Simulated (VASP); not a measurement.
**EuO: single point with LDA+U**

The system is EuO.

```
Eu O
1.0
     0.00000    2.57195    2.57195
     2.57195    0.00000    2.57195
     2.57195    2.57195    0.00000
Eu O
1 1
Cartesian
  2.5720 2.5720 2.5720
  0.0000 0.0000 0.0000
```

* Program: VASP 6.6.1
* Task: single point
* Functional: LDA
* Potentials or basis: VASP PAW PBE potentials, release 64 (Eu, O)
* Cutoff: 600 eV
* k mesh: 10 × 10 × 10
* Occupations: gaussian, width 0.05 eV
* Spin: no spin polarisation
* Hubbard terms: Eu f U = 6.0 eV

| Item | Value |
| --- | --- |
| Pressure | -20.9 GPa |
| Band gap on the k mesh | zero (an odd number of electrons rules out a gap without spin polarisation) |

Levels at points of the mesh, in eV from the Fermi level:
```csv
k point,band 8,band 9,band 10,band 11,band 12,band 13,band 14,band 15,band 16,band 17
"(0.00, 0.00, 0.00)",-4.70,-4.46,-4.46,-4.46,-0.77,0.57,0.72,0.72,0.72,1.03
"(0.50, 0.00, 0.00)",-5.64,-4.84,-4.84,-4.69,0.29,0.49,0.49,0.89,1.66,3.69
"(0.50, 0.50, 0.00)",-4.85,-4.78,-4.08,-4.08,-1.80,0.37,0.60,0.60,0.98,2.70
```

Eigenvalues of the final occupation matrices:
| site | spin | trace | eigenvalues |
| --- | --- | --- | --- |
| site 1 f | 1 | 3.10 | 0.03 0.04 0.04 0.04 0.99 0.99 0.99 |
| site 1 f | 2 | 3.10 | 0.03 0.04 0.04 0.04 0.99 0.99 0.99 |

It took 2.4 min on 1 thread of Intel(R) Xeon(R) 6975P-C (Granite Rapids), with other jobs on the host, peak memory 0.2 GiB.

Caveat: the cell stands under tension; the PAW data sets were made with another functional, which shifts forces and pressure a little; spin-orbit coupling is left out, which moves the levels of the heavy elements; an odd number of electrons without spin polarisation forces a metal; a magnetic or distorted state may lie lower; the run has no spin polarisation; U without spin polarisation on a metal has little footing. Spin polarisation is off, so any magnetic state and its effect on volume and gap are missing.
